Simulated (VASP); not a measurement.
# Zr4Cl (P4/mmm) in VASP: single point with PBE

Aim: the single point of Zr4Cl with PBE.

All numbers are computed with VASP 6.6.1; they aren't measurements. Logs are shortened: lines on timing, memory, paths and dates and some standing lists are left out, and cuts for length are marked.

## Step 1: The cell of the first run

It takes space group P4/mmm (No. 123, tetragonal). Conventional cell: a = 4.741 Å, b = 4.741 Å, c = 5.885 Å, α = 90.00°, β = 90.00°, γ = 90.00°. Zr (site symmetry mmm) has 2 Cl at 2.37 Å and 2 Zr at 2.94 Å within 3.1 Å. Within 3.9 Å of Zr (site symmetry mmm) lie 6 Zr at 2.94 to 3.35 Å and 4 Cl at 3.78 Å. Cl (site symmetry 4/mmm) has 4 Zr at 2.37 Å within 3.1 Å.

The cell was generated, and may not be a known phase.

## Step 2: Single point, PBE

INCAR reads:

```
PREC = Accurate
ENCUT = 500
EDIFF = 1E-6
ISMEAR = 0
SIGMA = 0.2
LREAL = F
LASPH = T
NELM = 120
ALGO = Normal
ISIF = 2
LWAVE = F
LCHARG = F
GGA = PE
NBANDS = 36
GGA_COMPAT = F
```

KPOINTS reads:

```
regular mesh
0
Gamma
  4 4 3
```

POSCAR reads:

```
Zr4Cl
1.0
    4.7414111724      0.0000000000      0.0000000000
    0.0000000000      4.7414111724      0.0000000000
    0.0000000000      0.0000000000      5.8852784280
Zr Cl
4 1
Direct
    0.5000000000      0.0000000000      0.0000000000
    0.0000000000      0.5000000000      0.0000000000
    0.5000000000      0.0000000000      0.5000000000
    0.0000000000      0.5000000000      0.5000000000
    0.0000000000      0.0000000000      0.0000000000
```

Potentials or basis: VASP PAW PBE potentials, release 64 (Zr_sv, Cl).

Command:

```bash
$ cat potpaw_PBE.64/Zr_sv/POTCAR potpaw_PBE.64/Cl/POTCAR > POTCAR
$ mpirun -np 1 vasp_std > vasp.out
```

OUTCAR:

```text
PREC = Accurate
   ENCUT = 500
   EDIFF = 1E-6
   ISMEAR = 0
   LREAL = F
   LASPH = T
   NELM = 120
   ISIF = 2
   GGA = PE

 ion  position               nearest neighbor table
   1  0.500  0.000  0.000-   5 2.37   5 2.37   3 2.94   3 2.94   2 3.35   2 3.35   2 3.35   2 3.35

   2  0.000  0.500  0.000-   5 2.37   5 2.37   4 2.94   4 2.94   1 3.35   1 3.35   1 3.35   1 3.35

   3  0.500  0.000  0.500-   1 2.94   1 2.94   4 3.35   4 3.35   4 3.35   4 3.35
   4  0.000  0.500  0.500-   2 2.94   2 2.94   3 3.35   3 3.35   3 3.35   3 3.35
   5  0.000  0.000  0.000-   1 2.37   2 2.37   2 2.37   1 2.37

  LATTYP: Found a simple tetragonal cell.
 ALAT       =     4.7414111724
 C/A-ratio  =     1.2412503818

  Lattice vectors:

 A1 = (   4.7414111724,   0.0000000000,   0.0000000000)
 A2 = (   0.0000000000,   4.7414111724,   0.0000000000)
 A3 = (   0.0000000000,   0.0000000000,   5.8852784280)

Analysis of symmetry for initial positions (statically):
=====================================================================
 Subroutine PRICEL returns:
 Original cell was already a primitive cell.

 Routine SETGRP: Setting up the symmetry group for a
 simple tetragonal supercell.

 Subroutine GETGRP returns: Found 16 space group operations
 (whereof 16 operations were pure point group operations)
 out of a pool of 16 trial point group operations.

The static configuration has the point symmetry D_4h.

Analysis of symmetry for dynamics (positions and initial velocities):
=====================================================================
 Subroutine PRICEL returns:
 Original cell was already a primitive cell.

 Routine SETGRP: Setting up the symmetry group for a
 simple tetragonal supercell.

 Subroutine GETGRP returns: Found 16 space group operations
 (whereof 16 operations were pure point group operations)
 out of a pool of 16 trial point group operations.

The dynamic configuration has the point symmetry D_4h.

 Subroutine INISYM returns: Found 16 space group operations
 (whereof 16 operations are pure point group operations),
 and found     1 'primitive' translations

----------------------------------------------------------------------------------------

                                     Primitive cell

  volume of cell :     132.3068

  direct lattice vectors                    reciprocal lattice vectors
     4.741411172  0.000000000  0.000000000     0.210907674  0.000000000  0.000000000
     0.000000000  4.741411172  0.000000000     0.000000000  0.210907674  0.000000000
     0.000000000  0.000000000  5.885278428     0.000000000  0.000000000  0.169915495

  length of vectors
     4.741411172  4.741411172  5.885278428     0.210907674  0.210907674  0.169915495

  position of ions in fractional coordinates (direct lattice)
     0.500000000  0.000000000  0.000000000
     0.000000000  0.500000000  0.000000000
     0.500000000  0.000000000  0.500000000
     0.000000000  0.500000000  0.500000000
     0.000000000  0.000000000  0.000000000

  ion indices of the primitive-cell ions
   primitive index   ion index
                 1           1
                 2           2
                 3           3
                 4           4
                 5           5

----------------------------------------------------------------------------------------

 KPOINTS: regular mesh

Automatic generation of k-mesh.
 Grid dimensions read from file:
 generate k-points for:    4    4    3

 Generating k-lattice:

  Cartesian coordinates                     Fractional coordinates (reciprocal lattice)
     0.052726918  0.000000000  0.000000000     0.250000000  0.000000000  0.000000000
     0.000000000  0.052726918  0.000000000     0.000000000  0.250000000  0.000000000
     0.000000000  0.000000000  0.056638498     0.000000000  0.000000000  0.333333333

  Length of vectors
     0.052726918  0.052726918  0.056638498

  Shift w.r.t. Gamma in fractional coordinates (k-lattice)
     0.000000000  0.000000000  0.000000000

 Subroutine IBZKPT returns following result:
 ===========================================

 Found     12 irreducible k-points:

 Following reciprocal coordinates:
            Coordinates               Weight
  0.000000  0.000000  0.000000      1.000000
  0.250000  0.000000  0.000000      4.000000
  0.500000  0.000000  0.000000      2.000000
  0.250000  0.250000  0.000000      4.000000
  0.500000  0.250000  0.000000      4.000000
  0.500000  0.500000  0.000000      1.000000
  0.000000  0.000000  0.333333      2.000000
  0.250000  0.000000  0.333333      8.000000
  0.500000  0.000000  0.333333      4.000000
  0.250000  0.250000  0.333333      8.000000
  0.500000  0.250000  0.333333      8.000000
  0.500000  0.500000  0.333333      2.000000
   k-points           NKPTS =     12   k-points in BZ     NKDIM =     12   number of bands    NBANDS=     36
   number of dos      NEDOS =    301   number of ions     NIONS =      5
   total plane-waves  NPLWV =  62208
   dimension x,y,z NGX =    36 NGY =   36 NGZ =   48
   dimension x,y,z NGXF=    72 NGYF=   72 NGZF=   96
   ions per type =               4   1
   NGX,Y,Z   is equivalent  to a cutoff of  12.62, 12.62, 13.56 a.u.
   NGXF,Y,Z  is equivalent  to a cutoff of  25.25, 25.25, 27.12 a.u.
 SYSTEM =  unknown system
   PREC   = accura    normal or accurate (medium, high low for compatibility)
   ISTART =      0    job   : 0-new  1-cont  2-samecut
   ICHARG =      2    charge: 1-file 2-atom 10-const
   ISPIN  =      1    spin polarized calculation?
   LNONCOLLINEAR =      F non collinear calculations
   LSORBIT =      F    spin-orbit coupling
   LASPH  =      T    aspherical Exc in radial PAW
   ENCUT  =  500.0 eV  36.75 Ry    6.06 a.u.   8.64  8.64 10.73*2*pi/ulx,y,z
   NELM   =    120;   NELMIN=  2; NELMDL= -5     # of ELM steps
   EDIFF  = 0.1E-05   stopping-criterion for ELM
   LREAL  =      F    real-space projection
   EDIFFG = 0.1E-04   stopping-criterion for IOM
   NSW    =      0    number of steps for IOM
   IBRION =     -1    ionic relax: 0-MD 1-quasi-New 2-CG
   NFREE  =      0    steps in history (QN), initial steepest desc. (CG)
   ISIF   =      2    stress and relaxation
   ISYM   =      2    0-nonsym 1-usesym 2-fastsym
   POTIM  = 0.5000    time-step for ionic-motion
   TEBEG  =    0.0;   TEEND  =   0.0 temperature during run
   PSTRESS=    0.0 pullay stress
   NELECT =      55.0000    total number of electrons
   NUPDOWN=      -1.0000    fix difference up-down
   EMIN   =  10.00;   EMAX   =-10.00  energy-range for DOS
   EFERMI =   0.00;   METHOD = LEGACY
   ISMEAR =     0;   SIGMA  =   0.20  broadening in eV -4-tet -1-fermi 0-gaus
   EFERMI_NEDOS =   21; number of points for ismear=-14 and -15
   IALGO  =     38    algorithm
   IMIX   =      4    mixing-type and parameters
     AMIX     =   0.40;   BMIX     =  1.00
     AMIX_MAG =   1.60;   BMIX_MAG =  1.00
  volume/ion in A,a.u.               =      26.46       178.57
  Fermi-wavevector in a.u.,A,eV,Ry     =   1.221804  2.308875 20.310855  1.492806
  Thomas-Fermi vector in A             =   2.356974
   LORBIT       =      0    0 simple, 1 ext, 2 COOP (PROOUT), +10 PAW based schemes
   GGA     = PE    functional components
   LHFCALC =     F    Hartree Fock is set to
   AEXX    =    0.0000 exact exchange contribution
   IVDW    =     0    specifies the selected vdW correction
   LEPSILON=     F    determine dielectric tensor
   LRPA    =     F    only Hartree local field effects (RPA)
 non-spin polarized calculation
 Gauss-broadening in eV      SIGMA  =   0.20
  energy-cutoff  :      500.00
  volume of cell :      132.31
 maximum number of plane-waves:      3392
 NGX is ok and might be reduce to    36

 number of electron      54.9999997 magnetization

 Free energy of the ion-electron system (eV)
  ---------------------------------------------------
  ext. energy  EPLUGINS =         0.00000000
  ---------------------------------------------------
  free energy    TOTEN  =       -32.31228977 eV

  energy without entropy =      -32.13797756  energy(sigma->0) =      -32.22513367

 E-fermi :   6.7301     XC(G=0): -10.0256

 val. band max:        6.7106390093   @ k =   0.2500   0.2500   0.0000
 cond. band min:       6.7452117688   @ k =   0.5000   0.2500   0.3333
 fundamental gap:      0.0345727595
 Fermi energy:         6.7300623138

 k-point     1 :       0.0000    0.0000    0.0000
  band No.  band energies     occupation
      1     -42.3054      2.00000
      2     -42.2517      2.00000
      3     -42.1194      2.00000
      4     -42.0578      2.00000
      5     -20.7368      2.00000
      6     -20.6443      2.00000
[... 28 lines left out ...]
     35       9.7946      0.00000
     36      10.3308      0.00000

 k-point     2 :       0.2500    0.0000    0.0000
  band No.  band energies     occupation
      1     -42.2975      2.00000
      2     -42.2595      2.00000
      3     -42.1101      2.00000
      4     -42.0666      2.00000
      5     -20.7227      2.00000
      6     -20.6714      2.00000
[... 28 lines left out ...]
     35       9.4748      0.00000
     36       9.7697      0.00000

 k-point     3 :       0.5000    0.0000    0.0000
  band No.  band energies     occupation
      1     -42.2785      2.00000
      2     -42.2783      2.00000
      3     -42.0886      2.00000
      4     -42.0876      2.00000
      5     -20.7071      2.00000
      6     -20.6900      2.00000
[... 28 lines left out ...]
     35       9.0236      0.00000
     36       9.0554      0.00000
[... 274 lines left out ...]
 k-point    11 :       0.5000    0.2500    0.3333
  band No.  band energies     occupation
      1     -42.2632      2.00000
      2     -42.2632      2.00000
      3     -42.1039      2.00000
      4     -42.1033      2.00000
      5     -20.9446      2.00000
      6     -20.4510      2.00000
[... 28 lines left out ...]
     35       8.8609      0.00000
     36       9.3311      0.00000

 k-point    12 :       0.5000    0.5000    0.3333
  band No.  band energies     occupation
      1     -42.2631      2.00000
      2     -42.2631      2.00000
      3     -42.1032      2.00000
      4     -42.1032      2.00000
      5     -21.0793      2.00000
      6     -20.4688      2.00000
[... 28 lines left out ...]
     35       8.8104      0.00000
     36       8.8677      0.00000

------------------------ aborting loop because EDIFF is reached ----------------------------------------

  FORCE on cell =-STRESS in cart. coord.  units (eV):
  Direction    XX          YY          ZZ          XY          YZ          ZX
  --------------------------------------------------------------------------------------
  -------------------------------------------------------------------------------------
  Total        0.1746906      0.1746906      0.0331955      0.0000000     -0.0000000      0.0000000
  in kB        2.1154259      2.1154259      0.4019828      0.0000000     -0.0000000      0.0000000
  external PRESSURE =       1.5442782 kB  Pullay stress =       0.0000000 kB

 VOLUME and BASIS-vectors are now :
 -----------------------------------------------------------------------------
  energy-cutoff  :      500.00
  volume of cell :      132.31
      direct lattice vectors                 reciprocal lattice vectors
     4.741411172  0.000000000  0.000000000     0.210907674  0.000000000  0.000000000
     0.000000000  4.741411172  0.000000000     0.000000000  0.210907674  0.000000000
     0.000000000  0.000000000  5.885278428     0.000000000  0.000000000  0.169915495

 POSITION                                       TOTAL-FORCE (eV/Angst)
 -----------------------------------------------------------------------------------
      2.37071      0.00000      0.00000         0.000000      0.000000      0.000000
      0.00000      2.37071      0.00000         0.000000      0.000000      0.000000
      2.37071      0.00000      2.94264         0.000000      0.000000      0.000000
      0.00000      2.37071      2.94264         0.000000      0.000000      0.000000
      0.00000      0.00000      0.00000         0.000000      0.000000      0.000000
 -----------------------------------------------------------------------------------
    total drift:                                0.000000      0.000000     -0.000000

  FREE ENERGIE OF THE ION-ELECTRON SYSTEM (eV)
  ---------------------------------------------------
  free  energy   TOTEN  =       -32.3122897750 eV

  energy  without entropy=      -32.1379775571  energy(sigma->0) =      -32.22513367
```

Run time: 62 s. Hardware: 1 thread of Intel Xeon (Emerald Rapids), shared host; peak memory 0.25 GiB.

What came out:

- Free energy: -32.3123 eV
- Pressure: 0.2 GPa
- Band gap on the k mesh: zero (an odd number of electrons rules out a gap without spin polarisation)

Levels at points of the mesh, in eV from the Fermi level:
```tsv
k point	band 24	band 25	band 26	band 27	band 28	band 29	band 30	band 31
(0.00, 0.00, 0.00)	-1.69	-1.67	-1.28	-1.10	-0.49	-0.34	0.94	0.94
(0.50, 0.00, 0.00)	-0.97	-0.80	-0.55	-0.46	-0.20	0.52	0.74	0.77
(0.50, 0.50, 0.00)	-0.54	-0.54	-0.33	0.11	0.53	0.53	0.73	1.25
```

The gap in the log of VASP goes by the Fermi energy; the results here count the filled bands.